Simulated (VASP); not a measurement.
# ZrS2 (v_hb.a) in VASP: single point with PBE+D3(BJ)

Aim: the single point of ZrS2 (v_hb.a) with PBE+D3(BJ).

All numbers are computed with VASP 6.6.1; they aren't measurements. Logs are shortened: lines on timing, memory, paths and dates and some standing lists are left out, and cuts for length are marked.

**1. The cell of the first run**

The cell holds a slab with vacuum, 3 atoms: a = 3.571 Å, b = 3.571 Å, c = 22.500 Å, α = 90.00°, β = 90.00°, γ = 120.00°.

**2. Single point, PBE+D3(BJ)**

Contents of INCAR:

```
SYSTEM = ZrS2
  ALGO = Normal
  DIPOL = 0.5 0.5 0.405
  EDIFF = 1E-6
  ENCUT = 400
  GGA = PE
  GGA_COMPAT = .FALSE.
  IDIPOL = 3
  ISIF = 2
  ISMEAR = 0
  IVDW = 12
  LASPH = .TRUE.
  LCHARG = .FALSE.
  LDIPOL = .TRUE.
  LREAL = .FALSE.
  LWAVE = .FALSE.
  NBANDS = 19
  NELM = 120
  NELMDL = -8
  PREC = Accurate
  SIGMA = 0.04
```

Contents of KPOINTS:

```
k-points
0
G
  12 12 1
  0 0 0
```

Contents of POSCAR:

```
ZrS2
1.0
    3.5705761909      0.0000000000      0.0000000000
   -1.7852880955      3.0922096875      0.0000000000
    0.0000000000      0.0000000000     22.5000000000
S Zr
2 1
Direct
    0.3333333333      0.6666666667      0.3381686952
    0.6666666667      0.3333333333      0.4713788594
    0.0000000000      0.0000000000      0.4045241986
```

Potentials or basis: VASP PAW PBE potentials, release 64 (S, Zr_sv).

On the command line:

```bash
cat potpaw_PBE.64/S/POTCAR potpaw_PBE.64/Zr_sv/POTCAR > POTCAR
mpirun -np 1 vasp_std > vasp.out
```

OUTCAR:

```text
SYSTEM = ZrS2
   EDIFF = 1E-6
   ENCUT = 400
   GGA = PE
   ISIF = 2
   ISMEAR = 0
   IVDW = 12
   LASPH = .TRUE.
   LREAL = .FALSE.
   NELM = 120
   NELMDL = -8
   PREC = Accurate
 IVDW          = 12

 ion  position               nearest neighbor table
   1  0.333  0.667  0.338-   3 2.55   3 2.55   3 2.55
   2  0.667  0.333  0.471-   3 2.55   3 2.55   3 2.55
   3  0.000  0.000  0.405-   1 2.55   1 2.55   1 2.55   2 2.55   2 2.55   2 2.55

  LATTYP: Found a hexagonal cell.
 ALAT       =     3.5705761909
 C/A-ratio  =     6.3015039582

  Lattice vectors:

 A1 = (   3.5705761909,   0.0000000000,   0.0000000000)
 A2 = (  -1.7852880955,   3.0922096875,   0.0000000000)
 A3 = (   0.0000000000,   0.0000000000,  22.5000000000)

Analysis of symmetry for initial positions (statically):
=====================================================================
 Subroutine PRICEL returns:
 Original cell was already a primitive cell.

 Routine SETGRP: Setting up the symmetry group for a
 hexagonal supercell.

 Subroutine GETGRP returns: Found  6 space group operations
 (whereof  6 operations were pure point group operations)
 out of a pool of 24 trial point group operations.

The static configuration has the point symmetry C_3v.

Analysis of symmetry for dynamics (positions and initial velocities):
=====================================================================
 Subroutine PRICEL returns:
 Original cell was already a primitive cell.

 Routine SETGRP: Setting up the symmetry group for a
 hexagonal supercell.

 Subroutine GETGRP returns: Found  6 space group operations
 (whereof  6 operations were pure point group operations)
 out of a pool of 24 trial point group operations.

The dynamic configuration has the point symmetry C_3v.

 Subroutine INISYM returns: Found  6 space group operations
 (whereof  6 operations are pure point group operations),
 and found     1 'primitive' translations

----------------------------------------------------------------------------------------

                                     Primitive cell

  volume of cell :     248.4218

  direct lattice vectors                    reciprocal lattice vectors
     3.570576191  0.000000000  0.000000000     0.280066843  0.161696667  0.000000000
    -1.785288095  3.092209688  0.000000000     0.000000000  0.323393334  0.000000000
     0.000000000  0.000000000 22.500000000     0.000000000  0.000000000  0.044444444

  length of vectors
     3.570576191  3.570576191 22.500000000     0.323393334  0.323393334  0.044444444

  position of ions in fractional coordinates (direct lattice)
     0.333333333  0.666666667  0.338168695
     0.666666667  0.333333333  0.471378859
     0.000000000  0.000000000  0.404524199

  ion indices of the primitive-cell ions
   primitive index   ion index
                 1           1
                 2           2
                 3           3

----------------------------------------------------------------------------------------

 KPOINTS: k-points

Automatic generation of k-mesh.
 Grid dimensions read from file:
 generate k-points for:   12   12    1

 Generating k-lattice:

  Cartesian coordinates                     Fractional coordinates (reciprocal lattice)
     0.023338904  0.013474722  0.000000000     0.083333333  0.000000000  0.000000000
     0.000000000  0.026949444  0.000000000     0.000000000  0.083333333  0.000000000
     0.000000000  0.000000000  0.044444444     0.000000000  0.000000000  1.000000000

  Length of vectors
     0.026949444  0.026949444  0.044444444

  Shift w.r.t. Gamma in fractional coordinates (k-lattice)
     0.000000000  0.000000000  0.000000000

 Subroutine IBZKPT returns following result:
 ===========================================

 Found     19 irreducible k-points:

 Following reciprocal coordinates:
            Coordinates               Weight
  0.000000  0.000000  0.000000      1.000000
  0.083333  0.000000  0.000000      6.000000
  0.166667  0.000000  0.000000      6.000000
  0.250000  0.000000  0.000000      6.000000
  0.333333  0.000000  0.000000      6.000000
  0.416667  0.000000  0.000000      6.000000
[... 11 lines left out ...]
  0.333333  0.250000  0.000000     12.000000
  0.333333  0.333333  0.000000      2.000000
   k-points           NKPTS =     19   k-points in BZ     NKDIM =     19   number of bands    NBANDS=     19
   number of dos      NEDOS =    301   number of ions     NIONS =      3
   total plane-waves  NPLWV =  86400
   dimension x,y,z NGX =    24 NGY =   24 NGZ =  150
   dimension x,y,z NGXF=    48 NGYF=   48 NGZF=  300
   ions per type =               2   1
   NGX,Y,Z   is equivalent  to a cutoff of  11.17, 11.17, 11.08 a.u.
   NGXF,Y,Z  is equivalent  to a cutoff of  22.35, 22.35, 22.17 a.u.
 SYSTEM =  ZrS2
   PREC   = accura    normal or accurate (medium, high low for compatibility)
   ISTART =      0    job   : 0-new  1-cont  2-samecut
   ICHARG =      2    charge: 1-file 2-atom 10-const
   ISPIN  =      1    spin polarized calculation?
   LNONCOLLINEAR =      F non collinear calculations
   LSORBIT =      F    spin-orbit coupling
   LASPH  =      T    aspherical Exc in radial PAW
   ENCUT  =  400.0 eV  29.40 Ry    5.42 a.u.   5.82  5.82 36.69*2*pi/ulx,y,z
   NELM   =    120;   NELMIN=  2; NELMDL= -8     # of ELM steps
   EDIFF  = 0.1E-05   stopping-criterion for ELM
   LREAL  =      F    real-space projection
   EDIFFG = 0.1E-04   stopping-criterion for IOM
   NSW    =      0    number of steps for IOM
   IBRION =     -1    ionic relax: 0-MD 1-quasi-New 2-CG
   NFREE  =      0    steps in history (QN), initial steepest desc. (CG)
   ISIF   =      2    stress and relaxation
   ISYM   =      2    0-nonsym 1-usesym 2-fastsym
   POTIM  = 0.5000    time-step for ionic-motion
   TEBEG  =    0.0;   TEEND  =   0.0 temperature during run
   PSTRESS=    0.0 pullay stress
   NELECT =      24.0000    total number of electrons
   NUPDOWN=      -1.0000    fix difference up-down
   EMIN   =  10.00;   EMAX   =-10.00  energy-range for DOS
   EFERMI =   0.00;   METHOD = LEGACY
   ISMEAR =     0;   SIGMA  =   0.04  broadening in eV -4-tet -1-fermi 0-gaus
   EFERMI_NEDOS =   21; number of points for ismear=-14 and -15
   IALGO  =     38    algorithm
   IMIX   =      4    mixing-type and parameters
     AMIX     =   0.40;   BMIX     =  1.00
     AMIX_MAG =   1.60;   BMIX_MAG =  1.00
  volume/ion in A,a.u.               =      82.81       558.81
  Fermi-wavevector in a.u.,A,eV,Ry     =   0.751188  1.419540  7.677543  0.564283
  Thomas-Fermi vector in A             =   1.848112
   LORBIT       =      0    0 simple, 1 ext, 2 COOP (PROOUT), +10 PAW based schemes
   GGA     = PE    functional components
   LHFCALC =     F    Hartree Fock is set to
   AEXX    =    0.0000 exact exchange contribution
   IVDW    =    12    specifies the selected vdW correction
   LEPSILON=     F    determine dielectric tensor
   LRPA    =     F    only Hartree local field effects (RPA)
 non-spin polarized calculation
 Gauss-broadening in eV      SIGMA  =   0.04
  energy-cutoff  :      400.00
  volume of cell :      248.42
 maximum number of plane-waves:      4548
 NGX is ok and might be reduce to    24
   NGX = 11   NGY = 11   NGZ = 73

 dipolmoment           0.000000      0.000000     -0.000001 electrons x Angstroem

 number of electron      23.9999995 magnetization

 dipolmoment           0.000000      0.000000      0.002203 electrons x Angstroem

 Free energy of the ion-electron system (eV)
  ---------------------------------------------------
  ext. energy  EPLUGINS =         0.00000000
  ---------------------------------------------------
  free energy    TOTEN  =       -21.36558814 eV

  energy without entropy =      -21.36558814  energy(sigma->0) =      -21.36558814

 E-fermi :  -3.0903     XC(G=0):  -3.0312

 val. band max:       -3.2541733668   @ k =   0.0000   0.0000   0.0000
 cond. band min:      -2.4400065044   @ k =   0.5000   0.0000   0.0000
 fundamental gap:      0.8141668624
 Fermi energy:        -3.0903346829

 k-point     1 :       0.0000    0.0000    0.0000
  band No.  band energies     occupation
      1     -52.1046      2.00000
      2     -30.1931      2.00000
      3     -30.0080      2.00000
      4     -30.0080      2.00000
      5     -15.9069      2.00000
      6     -14.7757      2.00000
[... 11 lines left out ...]
     18       2.2296      0.00000
     19       2.6077      0.00000

 k-point     2 :       0.0833    0.0000    0.0000
  band No.  band energies     occupation
      1     -52.1028      2.00000
      2     -30.1879      2.00000
      3     -30.0313      2.00000
      4     -30.0130      2.00000
      5     -15.8293      2.00000
      6     -14.7816      2.00000
[... 11 lines left out ...]
     18       2.4315      0.00000
     19       2.7574      0.00000

 k-point     3 :       0.1667    0.0000    0.0000
  band No.  band energies     occupation
      1     -52.0979      2.00000
      2     -30.1740      2.00000
      3     -30.0941      2.00000
      4     -30.0265      2.00000
      5     -15.6137      2.00000
      6     -14.7958      2.00000
[... 11 lines left out ...]
     18       2.8928      0.00000
     19       3.1487      0.00000

 k-point     4 :       0.2500    0.0000    0.0000
  band No.  band energies     occupation
      1     -52.0911      2.00000
      2     -30.1806      2.00000
      3     -30.1528      2.00000
      4     -30.0449      2.00000
      5     -15.3184      2.00000
      6     -14.7999      2.00000
[... 297 lines left out ...]
     18       4.8087      0.00000
     19       4.8417      0.00000

 k-point    18 :       0.3333    0.2500    0.0000
  band No.  band energies     occupation
      1     -52.0750      2.00000
      2     -30.2815      2.00000
      3     -30.1834      2.00000
      4     -30.1083      2.00000
      5     -14.7605      2.00000
      6     -14.5756      2.00000
[... 11 lines left out ...]
     18       4.9098      0.00000
     19       5.1113      0.00000

 k-point    19 :       0.3333    0.3333    0.0000
  band No.  band energies     occupation
      1     -52.0741      2.00000
      2     -30.2399      2.00000
      3     -30.2387      2.00000
      4     -30.1059      2.00000
      5     -14.6656      2.00000
      6     -14.6251      2.00000
[... 11 lines left out ...]
     18       5.1746      0.00000
     19       5.8604      0.00000

------------------------ aborting loop because EDIFF is reached ----------------------------------------

 vacuum level on the upper side and lower side of the slab       (xc-potential included)        -0.083        -0.115

 Edisp (eV)   -0.76632

 E8    (eV) :    -0.3476

  FORCE on cell =-STRESS in cart. coord.  units (eV):
  Direction    XX          YY          ZZ          XY          YZ          ZX
  --------------------------------------------------------------------------------------
  -------------------------------------------------------------------------------------
  Total       1.37376     1.37376    -0.16982    -0.00000    -0.00000     0.00000
  in kB       8.85994     8.85994    -1.09523    -0.00000    -0.00000     0.00000
  external pressure =        5.54 kB  Pullay stress =        0.00 kB

 VOLUME and BASIS-vectors are now :
 -----------------------------------------------------------------------------
  energy-cutoff  :      400.00
  volume of cell :      248.42
      direct lattice vectors                 reciprocal lattice vectors
     3.570576191  0.000000000  0.000000000     0.280066843  0.161696667  0.000000000
    -1.785288095  3.092209688  0.000000000     0.000000000  0.323393334  0.000000000
     0.000000000  0.000000000 22.500000000     0.000000000  0.000000000  0.044444444

 POSITION                                       TOTAL-FORCE (eV/Angst)
 -----------------------------------------------------------------------------------
     -0.00000      2.06147      7.60880        -0.000000      0.000000     -0.009169
      1.78529      1.03074     10.60602         0.000000     -0.000000     -0.090015
      0.00000      0.00000      9.10179         0.000000     -0.000000      0.099184
 -----------------------------------------------------------------------------------
    total drift:                                0.000000     -0.000000     -0.000118

  FREE ENERGIE OF THE ION-ELECTRON SYSTEM (eV)
  ---------------------------------------------------
  free  energy   TOTEN  =       -22.1319094096 eV

  energy  without entropy=      -22.1319094096  energy(sigma->0) =      -22.13190941

 vacuum level on the upper side and lower side of the slab         2.853         2.817
```

Run time: 88 s. Hardware: 1 thread of AMD EPYC 7R43 (Zen 3), shared host; peak memory 0.26 GiB.

What came out:

| Item | Value |
| --- | --- |
| Free energy | -22.1319 eV |
| Largest force | 0.099 eV/Å |
| Band gap on the k mesh | 0.81 eV, indirect (least direct gap 1.65 eV) |
| Dispersion energy per atom | -0.255 eV |

Forces on the atoms (eV/Å):
```
S    0.000  0.000 -0.009
S    0.000  0.000 -0.090
Zr   0.000  0.000  0.099
```

Levels at points of the mesh, in eV from the valence-band top:
```csv
k point,band 8,band 9,band 10,band 11,band 12,band 13,band 14,band 15,band 16,band 17
"(0.00, 0.00, 0.00)",-2.59,-2.59,-1.15,0.00,0.00,1.65,1.65,2.31,5.11,5.11
"(0.50, 0.00, 0.00)",-2.98,-2.59,-2.50,-1.38,-0.92,0.81,3.60,4.02,5.59,6.16
```
